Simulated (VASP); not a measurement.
Set up this calculation in VASP 6.6.1, as the native input.

* Task: single point
* Functional: PBEsol
* Potentials or basis: VASP PAW PBE potentials, release 64 (Hf_pv, N)
* Cutoff: 600 eV
* k mesh: 10 × 10 × 10
* Occupations: fermi-dirac, width 0.05 eV
* Spin: no spin polarisation
* Dipole correction: no
* Further INCAR settings: ALGO = Normal; EDIFF = 1e-06; NBANDS = 14

The structure of HfN lies in POSCAR:

```
HfN
1.0
    0.0000000000      2.2265099420      2.2265099420
    2.2265099420      0.0000000000      2.2265099420
    2.2265099420      2.2265099420      0.0000000000
Hf N
1 1
Direct
    0.0000000000      0.0000000000      0.0000000000
    0.5000000000      0.5000000000      0.5000000000
```

One way to write it, as run:

INCAR

```
PREC = Accurate
ENCUT = 600
EDIFF = 1E-6
ISMEAR = -1
SIGMA = 0.05
LREAL = False
LASPH = True
NELM = 120
ALGO = Normal
ISIF = 2
LWAVE = False
LCHARG = False
GGA = PS
NBANDS = 14
GGA_COMPAT = False
```

KPOINTS

```
regular mesh
0
Gamma
  10 10 10
```

Potentials or basis: VASP PAW PBE potentials, release 64 (Hf_pv, N).

Launch:

```sh
$ cat potpaw_PBE.64/Hf_pv/POTCAR potpaw_PBE.64/N/POTCAR > POTCAR
$ mpirun -np 1 vasp_std > vasp.out
```

It gave:

```json
{
 "Pressure": "7.6 GPa",
 "Band gap on the k mesh": "zero (an odd number of electrons rules out a gap without spin polarisation)"
}
```

Caveat: the cell stands under pressure; the PAW data sets were made with another functional, which shifts forces and pressure a little; spin-orbit coupling is left out, which moves the levels of the heavy elements; an odd number of electrons without spin polarisation forces a metal; a magnetic or distorted state may lie lower.

It took 34 s on 1 thread of Intel Xeon 8259CL, on a shared host, peak memory 0.17 GiB.
